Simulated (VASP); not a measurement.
## Al4GaRu2: single point with PBE

Al4GaRu2:

```
CELL_PARAMETERS angstrom
4.22980 0.00000 0.00000
-2.11490 3.66311 0.00000
0.00000 0.00000 7.30148
ATOMIC_POSITIONS crystal
Al 0.33333 0.66667 0.66130
Al 0.33333 0.66667 0.33870
Al 0.00000 0.00000 0.80612
Al 0.00000 0.00000 0.19388
Ga 0.33333 0.66667 0.00000
Ru 0.66667 0.33333 0.00000
Ru 0.66667 0.33333 0.50000
```

The cell was generated, and may not be a known phase.

```yaml
Program: VASP 6.6.1
Task: single point
Functional: PBE
Potentials_or_basis: VASP PAW PBE potentials, release 64 (Al, Ga_d, Ru_pv)
Cutoff: 500 eV
k_mesh: 5 × 5 × 2
Occupations: gaussian, width 0.2 eV
Spin: no spin polarisation
Dipole_correction: no
Further_INCAR_settings: ALGO = Normal; EDIFF = 1e-06; NBANDS = 36
```

| Property | Result |
| --- | --- |
| Pressure | 0.1 GPa |
| Band gap on the k mesh | zero (an odd number of electrons rules out a gap without spin polarisation) |

Forces in eV/Å, atoms in the order of the input:
```
Al   0.000  0.000 -0.002
Al   0.000  0.000  0.002
Al   0.000  0.000  0.002
Al   0.000  0.000 -0.002
Ga   0.000  0.000  0.000
Ru   0.000  0.000  0.000
Ru   0.000  0.000  0.000
```

Stress tensor (GPa, compression positive):
```
 0.18  0.00  0.00
 0.00  0.18  0.00
 0.00  0.00 -0.06
```

Levels at points of the mesh, in eV from the Fermi level:
| k point | band 23 | band 24 | band 25 | band 26 | band 27 | band 28 | band 29 | band 30 |
| --- | --- | --- | --- | --- | --- | --- | --- | --- |
| (0.00, 0.00, 0.00) | -1.25 | -0.31 | -0.06 | 0.18 | 1.18 | 1.18 | 1.55 | 1.58 |
| (0.00, 0.00, 0.50) | -1.82 | -0.78 | -0.41 | -0.18 | 1.48 | 1.88 | 1.88 | 1.90 |

It took 48 s on 1 thread of AMD EPYC (Zen 3), with other jobs on the host, peak memory 0.2 GiB.

Caveat: the k points lie up to 0.43 Å⁻¹ apart, too coarse for converged energies and pressures of a metal.
